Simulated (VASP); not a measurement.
# WSe (F-43m) in VASP: a series of runs

The runs below take WSe through single point, relaxation of cell and atoms, with HSE06, PBEsol.

All numbers are computed with VASP 6.6.1; they aren't measurements. Logs are shortened: lines on timing, memory, paths and dates and some standing lists are left out, and cuts for length are marked.

## Step 1: The cell of the first run

The structure is cubic, space group F-43m (No. 216). The conventional cell has a = 5.585 Å, b = 5.585 Å, c = 5.585 Å, α = 90.00°, β = 90.00°, γ = 90.00°. Within 3.2 Å of W (site symmetry -43m) lie 4 Se at 2.42 Å. Se (site symmetry -43m) has 4 W at 2.42 Å within 3.2 Å.

## Step 2: Single point, HSE06, collinear spin

Contents of POSCAR:

```
WSe
1.0
    0.0000000000      2.7923343796      2.7923343796
    2.7923343796      0.0000000000      2.7923343796
    2.7923343796      2.7923343796      0.0000000000
W Se
1 1
Direct
    0.0000000000      0.0000000000      0.0000000000
    0.2500000000      0.2500000000      0.2500000000
```

Contents of INCAR.step1:

```
SYSTEM = WSe
ALGO = Normal
EDIFF = 1E-5
ENCUT = 520
GGA = PE
ISIF = 2
ISMEAR = 0
ISPIN = 2
KPAR = 4
LASPH = .TRUE.
LCHARG = .FALSE.
LMAXMIX = 4
LORBIT = 11
LREAL = .FALSE.
LWAVE = .TRUE.
MAGMOM = 2.5 0
NBANDS = 21
NELM = 150
PREC = Accurate
SIGMA = 0.05
```

Contents of INCAR.step2:

```
SYSTEM = WSe
ALGO = Normal
EDIFF = 1E-7
ENCUT = 520
GGA = PE
HFSCREEN = 0.2079
ISIF = 2
ISMEAR = 0
ISPIN = 2
ISTART = 1
KPAR = 4
LASPH = .TRUE.
LCHARG = .FALSE.
LHFCALC = .TRUE.
LMAXMIX = 4
LORBIT = 11
LREAL = .FALSE.
LWAVE = .FALSE.
MAGMOM = 2.5 0
NBANDS = 21
NELM = 150
PREC = Accurate
PRECFOCK = Normal
SIGMA = 0.05
```

Contents of KPOINTS:

```
k-points
0
G
  6 6 6
  0 0 0
```

Potentials or basis: VASP PAW PBE potentials, release 64 (W_sv, Se).

On the command line:

```
$ cat potpaw_PBE.64/W_sv/POTCAR potpaw_PBE.64/Se/POTCAR > POTCAR
$ cp INCAR.step1 INCAR
$ mpirun -np 4 vasp_std > vasp.out
$ cp INCAR.step2 INCAR
$ mpirun -np 4 vasp_std > vasp.out
```

OUTCAR:

```text
SYSTEM = WSe
   EDIFF = 1E-7
   ENCUT = 520
   GGA = PE
   HFSCREEN = 0.2079
   ISIF = 2
   ISMEAR = 0
   ISPIN = 2
   ISTART = 1
   LASPH = .TRUE.
   LHFCALC = .TRUE.
   LORBIT = 11
   LREAL = .FALSE.
   NELM = 150
   PREC = Accurate
   PRECFOCK = Normal

 ion  position               nearest neighbor table
   1  0.000  0.000  0.000-   2 2.42   2 2.42   2 2.42   2 2.42
   2  0.250  0.250  0.250-   1 2.42   1 2.42   1 2.42   1 2.42

  LATTYP: Found a face centered cubic cell.
 ALAT       =     5.5846687592

  Lattice vectors:

 A1 = (   0.0000000000,   2.7923343796,   2.7923343796)
 A2 = (   2.7923343796,   0.0000000000,   2.7923343796)
 A3 = (   2.7923343796,   2.7923343796,   0.0000000000)

Analysis of symmetry for initial positions (statically):
=====================================================================
 Subroutine PRICEL returns:
 Original cell was already a primitive cell.

 Routine SETGRP: Setting up the symmetry group for a
 face centered cubic supercell.

 Subroutine GETGRP returns: Found 24 space group operations
 (whereof 24 operations were pure point group operations)
 out of a pool of 48 trial point group operations.

The static configuration has the point symmetry T_d .

Analysis of symmetry for dynamics (positions and initial velocities):
=====================================================================
 Subroutine PRICEL returns:
 Original cell was already a primitive cell.

 Routine SETGRP: Setting up the symmetry group for a
 face centered cubic supercell.

 Subroutine GETGRP returns: Found 24 space group operations
 (whereof 24 operations were pure point group operations)
 out of a pool of 48 trial point group operations.

The dynamic configuration has the point symmetry T_d .

Analysis of structural, dynamic, and magnetic symmetry:
=====================================================================
 Subroutine PRICEL returns:
 Original cell was already a primitive cell.

 Routine SETGRP: Setting up the symmetry group for a
 face centered cubic supercell.

 Subroutine GETGRP returns: Found 24 space group operations
 (whereof 24 operations were pure point group operations)
 out of a pool of 48 trial point group operations.

The overall configuration has the point symmetry T_d .

 Subroutine INISYM returns: Found 24 space group operations
 (whereof 24 operations are pure point group operations),
 and found     1 'primitive' translations

[... 114 lines left out ...]
   NKREDX  =     1    reduce k-point grid by
   NKREDY  =     1    reduce k-point grid by
   NKREDZ  =     1    reduce k-point grid by
   AEXX    =    0.2500 exact exchange contribution
   HFSCREEN=    0.2079 screening length (either q_TF or 0.3 A-1)
   HFSCREENC=   0.2079 screening length for correlation (either q_TF or 0.3 A-1)
   ENCUTFOCK=  -1.0 apply spherical cutoff to Coloumb kernel
   IVDW    =     0    specifies the selected vdW correction
   LEPSILON=     F    determine dielectric tensor
   LRPA    =     F    only Hartree local field effects (RPA)
 spin polarized calculation
 Gauss-broadening in eV      SIGMA  =   0.05
  energy-cutoff  :      520.00
  volume of cell :       43.54
 maximum number of plane-waves:      1211
 NGX is ok and might be reduce to    30

 number of electron      20.0000000 magnetization       1.3987945

 Free energy of the ion-electron system (eV)
  ---------------------------------------------------
  ext. energy  EPLUGINS =         0.00000000
  ---------------------------------------------------
  free energy    TOTEN  =       -17.44756036 eV

  energy without entropy =      -17.44709950  energy(sigma->0) =      -17.44732993

 E-fermi :   6.6115     XC(G=0):  -8.8166

 val. band max:        6.6072081534   @ k =   0.5000   0.0000   0.0000
 cond. band min:       6.6913294590   @ k =  -0.3333   0.3333   0.0000
 fundamental gap:      0.0841213056
 Fermi energy:         6.6114880171

 spin component 1

 k-point     1 :       0.0000    0.0000    0.0000
  band No.  band energies     occupation
      1     -72.0644      1.00000
      2     -35.0769      1.00000
      3     -35.0769      1.00000
      4     -35.0768      1.00000
      5     -10.8785      1.00000
      6       0.0110      1.00000
[... 373 lines left out ...]
     20      21.4200      0.00000
     21      22.1018      0.00000
 Fermi energy:         6.6114880171

 spin component 2

 k-point     1 :       0.0000    0.0000    0.0000
  band No.  band energies     occupation
      1     -71.3556      1.00000
      2     -34.0492      1.00000
      3     -34.0492      1.00000
      4     -34.0492      1.00000
      5     -10.7846      1.00000
      6       0.3239      1.00000
[... 373 lines left out ...]
     20      21.7209      0.00000
     21      22.4326      0.00000

------------------------ aborting loop because EDIFF is reached ----------------------------------------

  FORCE on cell =-STRESS in cart. coord.  units (eV):
  Direction    XX          YY          ZZ          XY          YZ          ZX
  --------------------------------------------------------------------------------------
  -------------------------------------------------------------------------------------
  Total        0.9775781      0.9775781      0.9775781      0.0000000      0.0000000      0.0000000
  in kB       35.9691191     35.9691191     35.9691191      0.0000000      0.0000000      0.0000000
  external PRESSURE =      35.9691191 kB  Pullay stress =       0.0000000 kB

 VOLUME and BASIS-vectors are now :
 -----------------------------------------------------------------------------
  energy-cutoff  :      520.00
  volume of cell :       43.54
      direct lattice vectors                 reciprocal lattice vectors
     0.000000000  2.792334380  2.792334380    -0.179061650  0.179061650  0.179061650
     2.792334380  0.000000000  2.792334380     0.179061650 -0.179061650  0.179061650
     2.792334380  2.792334380  0.000000000     0.179061650  0.179061650 -0.179061650

 POSITION                                       TOTAL-FORCE (eV/Angst)
 -----------------------------------------------------------------------------------
      0.00000      0.00000      0.00000        -0.000000     -0.000000     -0.000000
      1.39617      1.39617      1.39617         0.000000      0.000000      0.000000
 -----------------------------------------------------------------------------------
    total drift:                               -0.000000      0.000000     -0.000000

  FREE ENERGIE OF THE ION-ELECTRON SYSTEM (eV)
  ---------------------------------------------------
  free  energy   TOTEN  =       -17.4475603574 eV

  energy  without entropy=      -17.4470995002  energy(sigma->0) =      -17.44732993

 total charge

# of ion       s       p       d       tot
------------------------------------------
    1        2.314   6.193   3.548  12.056
    2        1.429   2.506   0.174   4.108
--------------------------------------------------
tot          3.743   8.699   3.722  16.164

 magnetization (x)

# of ion       s       p       d       tot
------------------------------------------
    1        0.043   0.018   1.114   1.175
    2       -0.009  -0.046   0.033  -0.022
--------------------------------------------------
tot          0.034  -0.028   1.147   1.153
```

OUTCAR.step1:

```text
SYSTEM = WSe
   EDIFF = 1E-5
   ENCUT = 520
   GGA = PE
   ISIF = 2
   ISMEAR = 0
   ISPIN = 2
   LASPH = .TRUE.
   LORBIT = 11
   LREAL = .FALSE.
   NELM = 150
   PREC = Accurate

[... 1004 lines left out ...]

 total charge

# of ion       s       p       d       tot
------------------------------------------
    1        2.322   6.176   3.594  12.092
    2        1.418   2.449   0.180   4.047
--------------------------------------------------
tot          3.740   8.625   3.774  16.139

 magnetization (x)

# of ion       s       p       d       tot
------------------------------------------
    1        0.026   0.008   0.693   0.727
    2       -0.005  -0.028   0.022  -0.010
--------------------------------------------------
tot          0.021  -0.020   0.715   0.716
```

OSZICAR.step1:

```text
N       E                     dE             d eps       ncg     rms          rms(c)
DAV:   1     0.156026191488E+03    0.15603E+03   -0.93494E+03  1344   0.936E+02
DAV:   2    -0.777942789239E+01   -0.16381E+03   -0.15751E+03  1470   0.281E+02
DAV:   3    -0.143495841759E+02   -0.65702E+01   -0.64823E+01  1569   0.534E+01
DAV:   4    -0.144060452373E+02   -0.56461E-01   -0.56442E-01  1482   0.546E+00
DAV:   5    -0.144066178199E+02   -0.57258E-03   -0.57257E-03  1584   0.548E-01    0.182E+01
DAV:   6    -0.143539055599E+02    0.52712E-01   -0.10294E+00  1467   0.715E+00    0.816E+00
DAV:   7    -0.143819961748E+02   -0.28091E-01   -0.17023E-01  1409   0.284E+00    0.529E+00
DAV:   8    -0.143813693376E+02    0.62684E-03   -0.10744E-02  1494   0.736E-01    0.199E+00
DAV:   9    -0.143818595740E+02   -0.49024E-03   -0.37006E-03  1469   0.417E-01    0.353E-01
DAV:  10    -0.143835773103E+02   -0.17177E-02   -0.18524E-03  1469   0.294E-01    0.184E-01
DAV:  11    -0.143848822325E+02   -0.13049E-02   -0.12837E-03  1509   0.180E-01    0.108E-01
DAV:  12    -0.143852358522E+02   -0.35362E-03   -0.79452E-04  1509   0.155E-01    0.334E-02
DAV:  13    -0.143852395804E+02   -0.37282E-05   -0.44294E-05  1524   0.429E-02
   1 F= -.14385240E+02 E0= -.14383417E+02  d E =-.364556E-02  mag=     0.8764
```

It took 76 min on 4 MPI ranks of AMD EPYC 7R43 (Zen 3), shared host; peak memory 0.28 GiB.

Results:

```
Free energy                                           : -17.4476 eV
Pressure                                              : 3.6 GPa
Net moment                                            : 1.40 μB per cell
Site moments                                          : W +1.18; Se -0.02 μB
Valence electrons inside the program's atomic spheres : W 12.06; Se 4.11
```

Caveat: the cell stands under pressure; the PAW data sets were made with another functional, which shifts forces and pressure a little; spin-orbit coupling is left out, which moves the levels of the heavy elements.

## Step 3: Relaxation of cell and atoms, PBEsol, collinear spin

This run uses another cell than the first one, of 21.87 Å³/atom.

Contents of INCAR:

```
SYSTEM = WSe
PREC = Accurate
ENCUT = 600
EDIFF = 1E-6
ISMEAR = 0
SIGMA = 0.1
LREAL = .False.
LASPH = .True.
NELM = 150
ALGO = Normal
ISIF = 3
LWAVE = .False.
LCHARG = .False.
ISPIN = 2
MAGMOM = 0.14 0
LORBIT = 11
LMAXMIX = 4
GGA = PS
IBRION = 2
NSW = 100
EDIFFG = -0.01
```

Contents of KPOINTS:

```
Automatic mesh
0
Gamma
  14 14 14
  0 0 0
```

Contents of POSCAR:

```
WSe
1.0
    0.0000000000      2.7966156832      2.7966156832
    2.7966156832      0.0000000000      2.7966156832
    2.7966156832      2.7966156832      0.0000000000
W Se
1 1
Direct
    0.0000000000      0.0000000000      0.0000000000
    0.2500000000      0.2500000000      0.2500000000
```

Potentials or basis: VASP PAW PBE potentials, release 64 (W_sv, Se).

On the command line:

```
$ cat potpaw_PBE.64/W_sv/POTCAR potpaw_PBE.64/Se/POTCAR > POTCAR
$ mpirun -np 1 vasp_std > vasp.out
```

OUTCAR:

```text
SYSTEM = WSe
   PREC = Accurate
   ENCUT = 600
   EDIFF = 1E-6
   ISMEAR = 0
   LREAL = .False.
   LASPH = .True.
   NELM = 150
   ISIF = 3
   ISPIN = 2
   LORBIT = 11
   GGA = PS
   IBRION = 2
   NSW = 100
   EDIFFG = -0.01

 ion  position               nearest neighbor table
   1  0.000  0.000  0.000-   2 2.42   2 2.42   2 2.42   2 2.42
   2  0.250  0.250  0.250-   1 2.42   1 2.42   1 2.42   1 2.42

  LATTYP: Found a face centered cubic cell.
 ALAT       =     5.5932313664

  Lattice vectors:

 A1 = (   0.0000000000,   2.7966156832,   2.7966156832)
 A2 = (   2.7966156832,   0.0000000000,   2.7966156832)
 A3 = (   2.7966156832,   2.7966156832,   0.0000000000)

Analysis of symmetry for initial positions (statically):
=====================================================================
 Subroutine PRICEL returns:
 Original cell was already a primitive cell.

 Routine SETGRP: Setting up the symmetry group for a
 face centered cubic supercell.

 Subroutine GETGRP returns: Found 24 space group operations
[... 674 lines left out ...]
     11       8.2960      0.00000
     12       9.2270      0.00000
     13       9.5481      0.00000
     14      10.6527      0.00000

 [... further k-points ...]

 spin component 2

 k-point     1 :       0.0000    0.0000    0.0000
  band No.  band energies     occupation
      1     -67.6000      1.00000
      2     -31.8870      1.00000
      3     -31.8870      1.00000
      4     -31.8870      1.00000
      5      -9.1700      1.00000
      6       0.9379      1.00000
      7       0.9379      1.00000
      8       0.9379      1.00000
      9       5.7839      1.00000
     10       5.7839      1.00000
     11       6.8180      0.00000
     12      11.1442      0.00000
     13      11.1442      0.00000
     14      11.1442      0.00000
[... 420 lines left out ...]
  FREE ENERGIE OF THE ION-ELECTRON SYSTEM (eV)
  ---------------------------------------------------
  free  energy   TOTEN  =       -15.5806505469 eV

  energy  without entropy=      -15.5666600252  energy(sigma->0) =      -15.57365529

 reached required accuracy - stopping structural energy minimisation

 total charge

# of ion       s       p       d       tot
------------------------------------------
    1        2.318   6.173   3.598  12.089
    2        1.418   2.431   0.182   4.031
--------------------------------------------------
tot          3.737   8.604   3.780  16.120

 magnetization (x)

# of ion       s       p       d       tot
------------------------------------------
    1       -0.000  -0.000  -0.000  -0.000
    2        0.000   0.000  -0.000   0.000
--------------------------------------------------
tot         -0.000   0.000  -0.000  -0.000
```

OSZICAR:

```text
N       E                     dE             d eps       ncg     rms          rms(c)
DAV:   1     0.149644236673E+03    0.14964E+03   -0.10994E+04  5824   0.153E+03
DAV:   2    -0.998547560643E+01   -0.15963E+03   -0.15700E+03  6892   0.377E+02
DAV:   3    -0.159655071183E+02   -0.59800E+01   -0.58504E+01  7480   0.661E+01
[... 23 lines left out ...]
       N       E                     dE             d eps       ncg     rms          rms(c)
DAV:   1    -0.155820002246E+02   -0.14809E-02   -0.30109E-02  6076   0.214E+00    0.371E-01
DAV:   2    -0.155807908072E+02    0.12094E-02   -0.43200E-03  5920   0.611E-01    0.688E-02
DAV:   3    -0.155806708485E+02    0.11996E-03   -0.22637E-04  7060   0.124E-01    0.366E-02
DAV:   4    -0.155806512524E+02    0.19596E-04   -0.59063E-05  6328   0.674E-02    0.277E-02
DAV:   5    -0.155806505469E+02    0.70547E-06   -0.41010E-06  6726   0.203E-02
   3 F= -.15580651E+02 E0= -.15573655E+02  d E =-.467998E-04  mag=    -0.0001
```

CONTCAR:

```text
WSe
   1.00000000000000
    -0.0000000000000000    2.7951382768426147    2.7951382768426147
     2.7951382768426147   -0.0000000000000000    2.7951382768426147
     2.7951382768426147    2.7951382768426147    0.0000000000000000
  W               Se
     1     1
Direct
     0.0000000000000000    0.0000000000000000    0.0000000000000000
     0.2500000000000000    0.2500000000000000    0.2500000000000000

  0.00000000E+00  0.00000000E+00  0.00000000E+00
  0.00000000E+00  0.00000000E+00  0.00000000E+00
```

Wall time 4.6 min (1 thread of Intel Xeon Platinum 8259CL at 2.50GHz (Skylake/Cascade Lake), shared host); peak memory 0.3 GiB.

What came out:

```yaml
Free_energy: -15.5807 eV
Relaxed_volume: 21.84 Å³/atom
Relaxed_cell: a = 3.953 Å, b = 3.953 Å, c = 3.953 Å, α = 60.00°, β = 60.00°, γ = 60.00°
Space_group_after_relaxing_to_0.1_Å: F-43m (No. 216)
Energy_gained_by_relaxing: 0.0 meV/atom
Ionic_steps: 3
Pressure_after_relaxing: 0.0 GPa
Band_gap_on_the_k_mesh: zero (filled and empty bands overlap)
Net_moment: 0.00 μB per cell
Valence_electrons_inside_the_program's_atomic_spheres: W 12.09; Se 4.03
```

Final structure:
```
W Se
1.0
     0.00000    2.79514    2.79514
     2.79514    0.00000    2.79514
     2.79514    2.79514    0.00000
W Se
1 1
Direct
  0.00000 0.00000 0.00000
  0.25000 0.25000 0.25000
```

Levels at points of the mesh, in eV from the Fermi level:
Spin up:
| k point | band 7 | band 8 | band 9 | band 10 | band 11 | band 12 | band 13 | band 14 |
| --- | --- | --- | --- | --- | --- | --- | --- | --- |
| (0.00, 0.00, 0.00) | -5.38 | -5.38 | -0.53 | -0.53 | 0.50 | 4.83 | 4.83 | 4.83 |
| (0.50, 0.00, 0.00) | -4.97 | -4.97 | -0.21 | -0.12 | -0.12 | 2.42 | 2.42 | 3.16 |
| (0.50, 0.50, 0.00) | -4.23 | -4.23 | -1.85 | -0.48 | 0.48 | 0.90 | 0.90 | 6.74 |
Spin down:
```csv
k point,band 6,band 7,band 8,band 9,band 10,band 11,band 12,band 13,band 14
"(0.00, 0.00, 0.00)",-5.38,-5.38,-5.38,-0.53,-0.53,0.50,4.83,4.83,4.83
"(0.50, 0.00, 0.00)",-6.45,-4.97,-4.97,-0.21,-0.12,-0.12,2.42,2.42,3.16
"(0.50, 0.50, 0.00)",-6.97,-4.23,-4.23,-1.85,-0.48,0.48,0.90,0.90,6.74
```

Caveat: the PAW data sets were made with another functional, which shifts forces and pressure a little; spin-orbit coupling is left out, which moves the levels of the heavy elements.

The gap in the log of VASP goes by the Fermi energy; the results here count the filled bands.